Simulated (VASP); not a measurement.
# Si (Fd-3m) in VASP: a series of runs, part 2 of 2

VASP 6.6.1.

## Step 4: Single point, PBE

File INCAR:

```
SYSTEM = Si
ALGO = Normal ; EDIFF = 1E-6
ENCUT = 500 ; GGA = PE
GGA_COMPAT = .False. ; ISIF = 2
ISMEAR = 0 ; LASPH = .True.
LCHARG = .True. ; LELF = .True.
LREAL = .False. ; LVHAR = .True.
LWAVE = .False. ; NBANDS = 11
NELM = 120 ; PREC = Accurate
SIGMA = 0.02
```

File KPOINTS:

```
k-points
0
Gamma
  8 8 8
  0 0 0
```

File POSCAR:

```
Si
1.0
    0.0000000000      2.7350874632      2.7350874632
    2.7350874632      0.0000000000      2.7350874632
    2.7350874632      2.7350874632      0.0000000000
Si
2
Direct
    0.7500000000      0.7500000000      0.7500000000
    0.5000000000      0.5000000000      0.5000000000
```

Potentials or basis: VASP PAW PBE potentials, release 64 (Si).

On the command line:

```sh
$ cat potpaw_PBE.64/Si/POTCAR > POTCAR
$ mpirun -np 1 vasp_std > vasp.out
```

OUTCAR:

```text
SYSTEM = Si
   EDIFF = 1E-6
   ENCUT = 500
   GGA = PE
   ISIF = 2
   ISMEAR = 0
   LASPH = .True.
   LREAL = .False.
   NELM = 120
   PREC = Accurate

 ion  position               nearest neighbor table
   1  0.750  0.750  0.750-   2 2.37   2 2.37   2 2.37   2 2.37
   2  0.500  0.500  0.500-   1 2.37   1 2.37   1 2.37   1 2.37

  LATTYP: Found a face centered cubic cell.
 ALAT       =     5.4701749264

  Lattice vectors:

 A1 = (   0.0000000000,   2.7350874632,   2.7350874632)
 A2 = (   2.7350874632,   0.0000000000,   2.7350874632)
 A3 = (   2.7350874632,   2.7350874632,   0.0000000000)

Analysis of symmetry for initial positions (statically):
=====================================================================
 Subroutine PRICEL returns:
 Original cell was already a primitive cell.

 Routine SETGRP: Setting up the symmetry group for a
 face centered cubic supercell.

 Subroutine GETGRP returns: Found 48 space group operations
 (whereof 24 operations were pure point group operations)
 out of a pool of 48 trial point group operations.

The static configuration has the point symmetry T_d .
 The point group associated with its full space group is O_h .

Analysis of symmetry for dynamics (positions and initial velocities):
=====================================================================
 Subroutine PRICEL returns:
 Original cell was already a primitive cell.

 Routine SETGRP: Setting up the symmetry group for a
 face centered cubic supercell.

 Subroutine GETGRP returns: Found 48 space group operations
 (whereof 24 operations were pure point group operations)
 out of a pool of 48 trial point group operations.

The dynamic configuration has the point symmetry T_d .
 The point group associated with its full space group is O_h .

 Subroutine INISYM returns: Found 48 space group operations
 (whereof 24 operations are pure point group operations),
 and found     1 'primitive' translations

----------------------------------------------------------------------------------------
[... 121 lines left out ...]
   IVDW    =     0    specifies the selected vdW correction
   LEPSILON=     F    determine dielectric tensor
   LRPA    =     F    only Hartree local field effects (RPA)
 non-spin polarized calculation
 Gauss-broadening in eV      SIGMA  =   0.02
  energy-cutoff  :      500.00
  volume of cell :       40.92
 maximum number of plane-waves:      1056
   NGX = 15   NGY = 15   NGZ = 15

 number of electron       8.0000000 magnetization

 Free energy of the ion-electron system (eV)
  ---------------------------------------------------
  ext. energy  EPLUGINS =         0.00000000
  ---------------------------------------------------
  free energy    TOTEN  =       -10.84606205 eV

  energy without entropy =      -10.84606205  energy(sigma->0) =      -10.84606205

 E-fermi :   5.7092     XC(G=0):  -9.3235

 val. band max:        5.6094577459   @ k =   0.0000   0.0000   0.0000
 cond. band min:       6.2606983245   @ k =   0.3750   0.3750   0.0000
 fundamental gap:      0.6512405786
 Fermi energy:         5.7091906551

 k-point     1 :       0.0000    0.0000    0.0000
  band No.  band energies     occupation
      1      -6.2001      2.00000
      2       5.6095      2.00000
      3       5.6095      2.00000
      4       5.6095      2.00000
      5       8.1656      0.00000
      6       8.1656      0.00000
      7       8.1656      0.00000
      8       8.7343      0.00000
      9      13.3176      0.00000
     10      13.3176      0.00000
     11      13.4834      0.00000
[... 309 lines left out ...]
 k-point    24 :      -0.3750    0.2500    0.1250
  band No.  band energies     occupation
      1      -3.3937      2.00000
      2      -1.0952      2.00000
      3       2.2241      2.00000
      4       3.5005      2.00000
      5       8.6314      0.00000
      6       8.7560      0.00000
      7      11.4539      0.00000
      8      12.6737      0.00000
      9      12.9134      0.00000
     10      16.1146      0.00000
     11      17.1576      0.00000

 [... further k-points ...]

------------------------ aborting loop because EDIFF is reached ----------------------------------------

  FORCE on cell =-STRESS in cart. coord.  units (eV):
  Direction    XX          YY          ZZ          XY          YZ          ZX
  --------------------------------------------------------------------------------------
  -------------------------------------------------------------------------------------
  Total       -0.0176000     -0.0176000     -0.0176000     -0.0000000      0.0000000     -0.0000000
  in kB       -0.6890950     -0.6890950     -0.6890950     -0.0000000      0.0000000     -0.0000000
  external PRESSURE =      -0.6890950 kB  Pullay stress =       0.0000000 kB

 VOLUME and BASIS-vectors are now :
 -----------------------------------------------------------------------------
  energy-cutoff  :      500.00
  volume of cell :       40.92
      direct lattice vectors                 reciprocal lattice vectors
     0.000000000  2.735087463  2.735087463    -0.182809510  0.182809510  0.182809510
     2.735087463  0.000000000  2.735087463     0.182809510 -0.182809510  0.182809510
     2.735087463  2.735087463  0.000000000     0.182809510  0.182809510 -0.182809510

 POSITION                                       TOTAL-FORCE (eV/Angst)
 -----------------------------------------------------------------------------------
      4.10263      4.10263      4.10263        -0.000000     -0.000000     -0.000000
      2.73509      2.73509      2.73509         0.000000      0.000000      0.000000
 -----------------------------------------------------------------------------------
    total drift:                                0.000000      0.000000     -0.000000

  FREE ENERGIE OF THE ION-ELECTRON SYSTEM (eV)
  ---------------------------------------------------
  free  energy   TOTEN  =       -10.8460620535 eV

  energy  without entropy=      -10.8460620535  energy(sigma->0) =      -10.84606205
```

stdout:

```text
POSCAR found type information on POSCAR Si
 POSCAR found :  1 types and       2 ions
 scaLAPACK will be used
 LDA part: xc-table for (Slater+PW92), standard interpolation
 POSCAR, INCAR and KPOINTS ok, starting setup
 FFT: planning ... GRIDC
 FFT: planning ... GRID_SOFT
 FFT: planning ... GRID
 WAVECAR not read
 entering main loop
```

Wall time 6.5 s (1 thread of Intel Xeon 8481C, shared host); peak memory 0.15 GiB.

What came out:

```yaml
Free_energy: -10.8461 eV
Pressure: -0.1 GPa
Band_gap_on_the_k_mesh: 0.65 eV (least direct gap 2.56 eV)
```

Levels at points of the mesh, in eV from the valence-band top:
```
           k point  band 2  band 3  band 4  band 5  band 6  band 7
(0.00, 0.00, 0.00)    0.00    0.00    0.00    2.56    2.56    2.56
(0.50, 0.00, 0.00)   -6.87   -1.18   -1.18    1.46    3.35    3.35
(0.50, 0.50, 0.00)   -7.74   -2.79   -2.79    0.75    0.75    9.93
```

## Step 5: The runs side by side

| task | cell | k mesh | smearing | gap on the mesh (eV) | pressure (GPa) |
| --- | --- | --- | --- | --- | --- |
| relaxation of cell and atoms | relaxed from a = 3.868 Å, angles 60.0°, 2 atoms | 12 × 12 × 12 | gaussian 0.01 eV | 0.61 | 0.0 |
| single point | a = 3.906 Å, angles 60.0°, 2 atoms | 10 × 10 × 10 | gaussian 0.02 eV | 0.67 | -2.5 |
| single point | a = 3.868 Å, angles 60.0°, 2 atoms | 8 × 8 × 8 | gaussian 0.02 eV | 0.65 | -0.1 |

Alike in all rows: level PBE; potentials or basis VASP PAW PBE potentials, release 64 (Si); no spin polarisation; cutoff (eV) 500.

Total energies depend on the potentials used, so only differences within one code and one set of settings carry meaning.
